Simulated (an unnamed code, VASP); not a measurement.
**Two plane-wave programs on SnO2**

File INCAR:

```
PREC = Accurate
ENCUT = 520
EDIFF = 1E-7
ISMEAR = 0
SIGMA = 0.05
LREAL = F
LASPH = T
NELM = 80
ALGO = Normal
ISIF = 2
LWAVE = F
LCHARG = T
LELF = T
LVHAR = T
NBANDS = 35
```

KPOINTS

```
regular mesh
0
Gamma
  6 6 8
```

File POSCAR:

```
SnO2
1.0
    4.7201335122      0.0000000000      0.0000000000
    0.0000000000      4.7206343096      0.0000000000
    0.0000000000      0.0000000000      3.1888226875
Sn O
2 4
Direct
    0.5065055932      0.5075136948      0.5000000000
   -0.0065189374      0.0075252158      0.0000000000
    0.2897629020      0.3185427622      0.0000000000
    0.7416736825      0.1256640921      0.5000000000
    0.2102866040      0.8185853752      0.5000000000
    0.7583758235      0.6256214791      0.0000000000
```

Input for the unnamed code:

```yaml
crystal:
  lattice:
    - [4.7201335122, 0.0, 0.0]
    - [0.0, 4.7206343096, 0.0]
    - [0.0, 0.0, 3.1888226875]
  atoms:
    - { symbol: Sn, position: [0.5065055932, 0.5075136948, 0.5] }
    - { symbol: Sn, position: [-0.0065189374, 0.0075252158, 0.0] }
    - { symbol: O, position: [0.289762902, 0.3185427622, 0.0] }
    - { symbol: O, position: [0.7416736825, 0.1256640921, 0.5] }
    - { symbol: O, position: [0.210286604, 0.8185853752, 0.5] }
    - { symbol: O, position: [0.7583758235, 0.6256214791, 0.0] }
basis:
  ecutwfc: 520.0
kpoints:
  mp_grid: { grid: [6, 6, 8] }
hamiltonian:
  xc: lda
  pseudopotentials: { kind: paw, paw: { folder: soft_1 } }
scf:
  occupations: { method: gaussian, width: 0.05 }
output:
  forces: true
  stress: true
  eigenvalues: true
```

Change from the starting cell: mode 4 frozen in at -0.269 Å and mode 7 at +0.174 Å (largest displacements).

Alike in both runs: task single point; functional LDA; k mesh 6 × 6 × 8; occupations gaussian, width 0.05 eV; no spin polarisation.

```csv
,VASP,unnamed code
version,VASP 6.6.1,unnamed code
potentials or method,"VASP PAW LDA potentials, release 64 (Sn_d, O)","scalar-relativistic, plane waves, PAW"
plane-wave cutoff (eV),520,520
valence electrons in the cell,52,52
```

The unnamed code gave:

- gap on the k mesh at the Fermi level (eV): 1.36
- least direct gap on the mesh (eV): 1.37
- pressure (GPa): -4.4
- traceless stress, the component that is largest in VASP (GPa): 0.29
- rms of the force components (eV/Å): 0.394

Which values does VASP return?

gap on the k mesh at the Fermi level (eV): 1.38; least direct gap on the mesh (eV): 1.38; pressure (GPa): -3.2; traceless stress, the component that is largest in VASP (GPa): 0.62; rms of the force components (eV/Å): 0.387.

The unnamed code warns that its potentials were made for another functional, while VASP's fit it. LDA's correlation is that of Perdew and Zunger in VASP and of Perdew and Wang (1992) in the unnamed code. Atom by atom the forces differ by 0.018 eV/Å (rms over components).

Cost of the runs:

- unnamed code: 13 s of wall time on 2 threads of an Intel Xeon Platinum 8375C (Ice Lake), started by `dft run input.yaml --threads 2 --pin off --max-ram 4096MiB --backend cpu --events-out ev --progress --plain --runs-dir out`.

Each time is that of a single run on a shared host, so it is rough. A run may also have computed things that aren't shown. The unnamed code was a development build. These times show the scale of the cost.
